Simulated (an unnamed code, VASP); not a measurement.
HfIn4SiO6: VASP beside the unnamed code

```
Hf In Si O
1.0
     5.27743    0.00000    0.00000
    -2.63872    4.57039    0.00000
     0.00000    0.00000   10.55905
Hf In Si O
1 4 1 6
Direct
  0.66667 0.33333 0.00000
  0.00000 0.00000 0.30446
  0.00000 0.00000 0.69554
  0.33333 0.66667 0.78919
  0.33333 0.66667 0.21081
  0.00000 0.00000 0.00000
  0.97300 0.70496 0.89972
  0.29504 0.02700 0.10028
  0.29504 0.26804 0.89972
  0.73196 0.70496 0.10028
  0.73196 0.02700 0.89972
  0.97300 0.26804 0.10028
```

Alike in both runs: task single point; functional r2SCANh; k mesh 3 × 3 × 1; occupations fermi-dirac, width 0.05 eV; no spin polarisation.

|  | VASP | unnamed code |
| --- | --- | --- |
| version | VASP 6.6.1 | unnamed code |
| potentials or method | VASP PAW PBE potentials, release 64 (Hf_pv, In_d, Si, O) | unnamed-code PAW |
| plane-wave cutoff (eV) | 520 | 500 |
| valence electrons in the cell | 102 | 118 |

The unnamed code gave:

| Item | Value |
| --- | --- |
| gap on the k mesh at the Fermi level (eV) | 0.33 |
| least direct gap on the mesh (eV) | 2.23 |
| pressure (GPa) | -3.5 |
| traceless stress, the component that is largest in VASP (GPa) | 0.54 |
| rms of the force components (eV/Å) | 0.156 |

Estimate VASP's values.

gap on the k mesh at the Fermi level (eV): 0.34; least direct gap on the mesh (eV): 2.24; pressure (GPa): -4.0; traceless stress, the component that is largest in VASP (GPa): 0.74; rms of the force components (eV/Å): 0.161.

VASP's potentials were made for PBE, not for r2SCANh. Atom by atom the forces differ by 0.084 eV/Å (rms over components). VASP's potentials hold 102 valence electrons a cell and the unnamed code's 118, so a difference there can come from the potentials and not from the codes.

The k mesh is coarse, so the values compare programs but aren't converged. Neither program's run includes spin-orbit coupling. Noted on the unnamed code's run: odd divisions of the mesh miss points on the zone boundary, where band edges often lie, so the gap on the mesh can be too wide.

Run times:

- unnamed code: 60 s of wall time on 8 threads of an AMD EPYC (Zen 3), started by `dft run input.yaml --threads 8 --pin off --max-ram 20480MiB --backend cpu --events-out ev --progress --plain --runs-dir out`.

Each run was timed once on a host shared with other jobs, which can slow it. A run may also have computed things that aren't shown. The unnamed code was a development build. These times show the scale of the cost.
